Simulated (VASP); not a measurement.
Runs of VASP 6.6.1 on Ga. The structure is that of space group Cmcm (No. 63), or close to it. The cells are those of the table. 

```tsv
task	cell	gap on the mesh (eV)	pressure (GPa)	largest force (eV/Å)
electric field gradients	a = 4.373, b = 4.373, c = 3.212 Å, angles 90.0, 90.0, 140.7°, 2 atoms	none	-5.3	0.16
single point	a = 4.330, b = 4.330, c = 3.181 Å, angles 90.0, 90.0, 140.7°, 2 atoms	none	(a)	0.18
single point	a = 4.228, b = 4.228, c = 3.105 Å, angles 90.0, 90.0, 140.7°, 2 atoms	none	-0.4	0.21
single point	a = 4.373, b = 4.373, c = 3.212 Å, angles 90.0, 90.0, 140.7°, 2 atoms	none	-5.3	0.16
```

Alike in all rows: level LDA; potentials or basis VASP PAW LDA potentials, release 64 (Ga_d); no spin polarisation; k mesh 12 × 12 × 10; cutoff (eV) 520; smearing fermi-dirac 0.08 eV.

Problem. Fill in the values left out.

Solution. (a) -4.2.

Caveats: the cell stands under tension (at least some runs).

A k mesh can miss the band edges, and the runs leave out spin-orbit coupling on Ga.

A gap of «none» marks levels without a gap at the run's occupations.

Run times: 4 timed runs behind this (inputs of 2 atoms) needed 1.7 to 2.4 min of wall time each, on one MPI rank of Intel Xeon Platinum 8259CL (Skylake/Cascade Lake) or Intel Xeon Platinum 8488C (Sapphire Rapids). Launch command: `mpirun -np 1 vasp_std > vasp.out`. The hosts were shared with other jobs, which can slow a run.
